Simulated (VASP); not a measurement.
# N (Fd-3m) in VASP: a series of runs

Runs on N. Level: PBE. Tasks: single point.

Everything below comes from runs of VASP 6.6.1. Logs are shortened: lines on timing, memory, paths and dates and some standing lists are left out, and cuts for length are marked.

### Step 1. The cell of the first run

It takes space group Fd-3m (No. 227, cubic). Conventional cell: a = 4.184 Å, b = 4.184 Å, c = 4.184 Å, α = 90.00°, β = 90.00°, γ = 90.00°. N (site symmetry -43m) has 4 N at 1.81 Å within 2.4 Å.

### Step 2. Single point, PBE

INCAR

```
  ALGO = Normal
  EDIFF = 1E-7
  ENCUT = 520
  GGA = PE
  ISIF = 2
  ISMEAR = -1
  LASPH = T
  LCHARG = F
  LREAL = F
  LWAVE = F
  NBANDS = 12
  NELM = 60
  PREC = Accurate
  SIGMA = 0.08
```

KPOINTS

```
k-points
0
Gamma
  13 13 13
```

POSCAR

```
N
1.0
    0.0000000000      2.0920680360      2.0920680360
    2.0920680360      0.0000000000      2.0920680360
    2.0920680360      2.0920680360      0.0000000000
N
2
Direct
    0.0000000000      0.0000000000      0.0000000000
    0.2500000000      0.2500000000      0.2500000000
```

Potentials or basis: VASP PAW PBE potentials, release 64 (N).

On the command line:

```
$ cat potpaw_PBE.64/N/POTCAR > POTCAR
$ mpirun -np 1 vasp_std > vasp.out
```

OUTCAR:

```text
EDIFF = 1E-7
   ENCUT = 520
   GGA = PE
   ISIF = 2
   ISMEAR = -1
   LASPH = T
   LREAL = F
   NELM = 60
   PREC = Accurate

 ion  position               nearest neighbor table
   1  0.000  0.000  0.000-
   2  0.250  0.250  0.250-

  LATTYP: Found a face centered cubic cell.
 ALAT       =     4.1841360720

  Lattice vectors:

 A1 = (   0.0000000000,   2.0920680360,   2.0920680360)
 A2 = (   2.0920680360,   0.0000000000,   2.0920680360)
 A3 = (   2.0920680360,   2.0920680360,   0.0000000000)

Analysis of symmetry for initial positions (statically):
=====================================================================
 Subroutine PRICEL returns:
 Original cell was already a primitive cell.

 Routine SETGRP: Setting up the symmetry group for a
 face centered cubic supercell.

 Subroutine GETGRP returns: Found 48 space group operations
 (whereof 24 operations were pure point group operations)
 out of a pool of 48 trial point group operations.

The static configuration has the point symmetry T_d .
 The point group associated with its full space group is O_h .

Analysis of symmetry for dynamics (positions and initial velocities):
=====================================================================
 Subroutine PRICEL returns:
 Original cell was already a primitive cell.

 Routine SETGRP: Setting up the symmetry group for a
 face centered cubic supercell.

 Subroutine GETGRP returns: Found 48 space group operations
 (whereof 24 operations were pure point group operations)
 out of a pool of 48 trial point group operations.

The dynamic configuration has the point symmetry T_d .
 The point group associated with its full space group is O_h .

 Subroutine INISYM returns: Found 48 space group operations
 (whereof 24 operations are pure point group operations),
 and found     1 'primitive' translations

----------------------------------------------------------------------------------------

                                     Primitive cell

  volume of cell :      18.3129

  direct lattice vectors                    reciprocal lattice vectors
     0.000000000  2.092068036  2.092068036    -0.238997963  0.238997963  0.238997963
     2.092068036  0.000000000  2.092068036     0.238997963 -0.238997963  0.238997963
[... 91 lines left out ...]
   ISIF   =      2    stress and relaxation
   ISYM   =      2    0-nonsym 1-usesym 2-fastsym
   POTIM  = 0.5000    time-step for ionic-motion
   TEBEG  =    0.0;   TEEND  =   0.0 temperature during run
   PSTRESS=    0.0 pullay stress
   NELECT =      10.0000    total number of electrons
   NUPDOWN=      -1.0000    fix difference up-down
   EMIN   =  10.00;   EMAX   =-10.00  energy-range for DOS
   EFERMI =   0.00;   METHOD = LEGACY
   ISMEAR =    -1;   SIGMA  =   0.08  broadening in eV -4-tet -1-fermi 0-gaus
   EFERMI_NEDOS =   21; number of points for ismear=-14 and -15
   IALGO  =     38    algorithm
   IMIX   =      4    mixing-type and parameters
     AMIX     =   0.40;   BMIX     =  1.00
     AMIX_MAG =   1.60;   BMIX_MAG =  1.00
  volume/ion in A,a.u.               =       9.16        61.79
  Fermi-wavevector in a.u.,A,eV,Ry     =   1.338101  2.528645 24.361441  1.790515
  Thomas-Fermi vector in A             =   2.466598
   LORBIT       =      0    0 simple, 1 ext, 2 COOP (PROOUT), +10 PAW based schemes
   GGA     = PE    functional components
   LHFCALC =     F    Hartree Fock is set to
   AEXX    =    0.0000 exact exchange contribution
   IVDW    =     0    specifies the selected vdW correction
   LEPSILON=     F    determine dielectric tensor
   LRPA    =     F    only Hartree local field effects (RPA)
 non-spin polarized calculation
  energy-cutoff  :      520.00
  volume of cell :       18.31
 maximum number of plane-waves:       531
 NGX is ok and might be reduce to    24
   NGX = 11   NGY = 11   NGZ = 11

 number of electron      10.0000001 magnetization

 Free energy of the ion-electron system (eV)
  ---------------------------------------------------
  ext. energy  EPLUGINS =         0.00000000
  ---------------------------------------------------
  free energy    TOTEN  =       -10.41720481 eV

  energy without entropy =      -10.40560025  energy(sigma->0) =      -10.41140253

 E-fermi :   4.3364     XC(G=0): -10.9839

 val. band max:        4.3351742938   @ k =  -0.2308   0.3846   0.1538
 cond. band min:       4.3755160510   @ k =   0.1538   0.1538   0.0000
 fundamental gap:      0.0403417572
 Fermi energy:         4.3363633286

 k-point     1 :       0.0000    0.0000    0.0000
  band No.  band energies     occupation
      1     -16.1498      2.00000
      2      -1.7079      2.00000
      3       0.7469      2.00000
      4       0.7469      2.00000
      5       0.7469      2.00000
      6       4.8586      0.00292
      7       4.8586      0.00292
      8       4.8586      0.00292
      9      15.2029      0.00000
     10      26.5762      0.00000
     11      26.5766      0.00000
     12      26.8464      0.00000
[... 331 lines left out ...]
 k-point    24 :       0.4615    0.1538    0.0000
  band No.  band energies     occupation
      1     -13.4036      2.00000
      2      -8.4613      2.00000
      3      -2.0918      2.00000
      4      -1.1351      2.00000
      5       2.7305      2.00000
      6       6.0744      0.00000
      7       7.2751      0.00000
      8       8.4825      0.00000
      9      17.5195      0.00000
     10      19.0850      0.00000
     11      24.5292      0.00000
     12      25.1718      0.00000

 [... further k-points ...]

------------------------ aborting loop because EDIFF is reached ----------------------------------------

  FORCE on cell =-STRESS in cart. coord.  units (eV):
  Direction    XX          YY          ZZ          XY          YZ          ZX
  --------------------------------------------------------------------------------------
  -------------------------------------------------------------------------------------
  Total        0.0024802      0.0024802      0.0024802      0.0000000     -0.0000000      0.0000000
  in kB        0.2169869      0.2169869      0.2169869      0.0000000     -0.0000000      0.0000000
  external PRESSURE =       0.2169869 kB  Pullay stress =       0.0000000 kB

 VOLUME and BASIS-vectors are now :
 -----------------------------------------------------------------------------
  energy-cutoff  :      520.00
  volume of cell :       18.31
      direct lattice vectors                 reciprocal lattice vectors
     0.000000000  2.092068036  2.092068036    -0.238997963  0.238997963  0.238997963
     2.092068036  0.000000000  2.092068036     0.238997963 -0.238997963  0.238997963
     2.092068036  2.092068036  0.000000000     0.238997963  0.238997963 -0.238997963

 POSITION                                       TOTAL-FORCE (eV/Angst)
 -----------------------------------------------------------------------------------
      0.00000      0.00000      0.00000         0.000000     -0.000000      0.000000
      1.04603      1.04603      1.04603        -0.000000      0.000000     -0.000000
 -----------------------------------------------------------------------------------
    total drift:                               -0.000000     -0.000000      0.000000

  FREE ENERGIE OF THE ION-ELECTRON SYSTEM (eV)
  ---------------------------------------------------
  free  energy   TOTEN  =       -10.4172048089 eV

  energy  without entropy=      -10.4056002476  energy(sigma->0) =      -10.41140253
```

OSZICAR:

```text
N       E                     dE             d eps       ncg     rms          rms(c)
DAV:   1     0.209887134630E+02    0.20989E+02   -0.54107E+03  2048   0.789E+02
DAV:   2    -0.956406710966E+01   -0.30553E+02   -0.29191E+02  2552   0.165E+02
DAV:   3    -0.104370201859E+02   -0.87295E+00   -0.86378E+00  2268   0.241E+01
DAV:   4    -0.104395873131E+02   -0.25671E-02   -0.25665E-02  2200   0.147E+00
DAV:   5    -0.104395923940E+02   -0.50809E-05   -0.50810E-05  2300   0.653E-02    0.263E+00
DAV:   6    -0.104229476011E+02    0.16645E-01   -0.78726E-03  2128   0.715E-01    0.159E+00
DAV:   7    -0.104171369220E+02    0.58107E-02   -0.10176E-02  2184   0.806E-01    0.164E-01
DAV:   8    -0.104171754152E+02   -0.38493E-04   -0.42158E-04  2092   0.186E-01    0.235E-02
DAV:   9    -0.104172005303E+02   -0.25115E-04   -0.16445E-05  2144   0.374E-02    0.992E-03
DAV:  10    -0.104172045801E+02   -0.40498E-05   -0.62171E-06  2096   0.188E-02    0.172E-03
DAV:  11    -0.104172047484E+02   -0.16836E-06   -0.11943E-07  1956   0.322E-03    0.636E-04
DAV:  12    -0.104172048089E+02   -0.60446E-07   -0.15370E-08  1376   0.122E-03
   1 F= -.10417205E+02 E0= -.10411403E+02  d E =-.116046E-01
```

It took 15 s on 1 thread of Intel Xeon Platinum 8375C at 2.90GHz (Ice Lake), shared host; peak memory 0.13 GiB.

What came out:

```
Free energy            : -10.4172 eV
Pressure               : 0.0 GPa
Band gap on the k mesh : zero (bands 5 and 6 overlap by 1.30 eV)
```

### Step 3. Single point, PBE (9.39 Å³/atom)

This run uses another cell than the first one, of 9.39 Å³/atom.

INCAR

```
SYSTEM = N
  PREC = Accurate
  ENCUT = 520
  EDIFF = 1E-7
  ISMEAR = -1
  SIGMA = 0.08
  LREAL = .FALSE.
  LASPH = .TRUE.
  NELM = 60
  ALGO = Normal
  ISIF = 2
  LWAVE = .FALSE.
  LCHARG = .TRUE.
  GGA = PE
  LELF = .TRUE.
  LVHAR = .TRUE.
  NBANDS = 12
```

KPOINTS

```
Automatic mesh
0
G
  13 13 13
  0 0 0
```

POSCAR

```
N
1.0
    0.0000000000      2.1093586386      2.1093586386
    2.1093586386      0.0000000000      2.1093586386
    2.1093586386      2.1093586386      0.0000000000
N
2
Direct
    0.0000000000      0.0000000000      0.0000000000
    0.2500000000      0.2500000000      0.2500000000
```

Potentials or basis: VASP PAW PBE potentials, release 64 (N).

On the command line:

```
$ cat potpaw_PBE.64/N/POTCAR > POTCAR
$ mpirun -np 1 vasp_std > vasp.out
```

It took 19 s on 1 thread of Intel Xeon Platinum 8375C at 2.90GHz (Ice Lake), shared host; peak memory 0.13 GiB.

The run converged. Its results:

```
Free energy            : -10.4125 eV
Pressure               : -3.7 GPa
Band gap on the k mesh : zero (bands 5 and 6 overlap by 1.23 eV)
```

Levels at points of the mesh, in eV from the Fermi level:
```
           k point  band 1  band 2  band 3  band 4  band 5  band 6  band 7  band 8  band 9  band 10
(0.00, 0.00, 0.00)  -20.16   -6.21   -3.46   -3.46   -3.46    0.57    0.57    0.57   10.79    22.13
```

Caveat: the cell stands under tension.

(Continued in part 2 of 2.)

The gap in the log of VASP goes by the Fermi energy; the results here count the filled bands.